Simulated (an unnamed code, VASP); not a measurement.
# One calculation of MgSe, two programs

File INCAR:

```
PREC = Accurate
ENCUT = 600
EDIFF = 1E-6
ISMEAR = 0
SIGMA = 0.01
LREAL = False
LASPH = True
NELM = 120
ALGO = Normal
ISIF = 2
LWAVE = False
LCHARG = True
GGA = PE
LELF = True
LVHAR = True
NBANDS = 11
GGA_COMPAT = False
```

Contents of KPOINTS:

```
regular mesh
0
Gamma
  4 4 4
```

POSCAR

```
MgSe
1.0
   -0.0239500000      2.7432000000      2.7756300000
    2.7058000000      0.0289900000      2.7227000000
    2.7549200000      2.7393800000     -0.0201300000
Mg Se
1 1
Direct
    0.0615959866      0.9848572365      0.9602582620
    0.4749600000      0.5409400000      0.4597600000
```

Input for the unnamed code:

```yaml
crystal:
  lattice:
    - [-0.02395, 2.7432, 2.77563]
    - [2.7058, 0.02899, 2.7227]
    - [2.75492, 2.73938, -0.02013]
  atoms:
    - { symbol: Mg, position: [0.06159598658509308, 0.9848572364819091, 0.9602582620206624] }
    - { symbol: Se, position: [0.47496, 0.54094, 0.45976] }
basis:
  ecutwfc: 540.0
  xc_grid: 2
kpoints:
  mp_grid:
    grid: [4, 4, 4]
hamiltonian:
  xc: pbe
scf:
  convergence:
    dr2_threshold: 1.0e-09
  occupations:
    method: fixed
output:
  forces: true
  stress: true
```

Alike in both runs: task single point; functional PBE; k mesh 4 × 4 × 4; no spin polarisation.

```csv
,VASP,unnamed code
version,VASP 6.6.1,unnamed code
potentials or method,"VASP PAW PBE potentials, release 64 (Mg, Se), cutoff 600 eV","plane waves, PAW"
occupations,"gaussian, width 0.01 eV",fixed
valence electrons in the cell,8,26
```

VASP gave:

```
pressure (GPa)                                                : 3.3
traceless stress, the component that is largest in VASP (GPa) : 3.17
rms of the force components (eV/Å)                            : 0.460
```

Task: Estimate the unnamed code's values.

Result: Pressure (GPa): 3.4; traceless stress, the component that is largest in VASP (GPa): 3.16; rms of the force components (eV/Å): 0.459.

Atom by atom the forces differ by 0.002 eV/Å (rms over components). VASP's potentials hold 8 valence electrons a cell and the unnamed code's 26, so a difference there can come from the potentials and not from the codes. The unnamed code's warnings: stress scf threshold loose.

The k mesh is coarse, so the values compare programs but aren't converged.
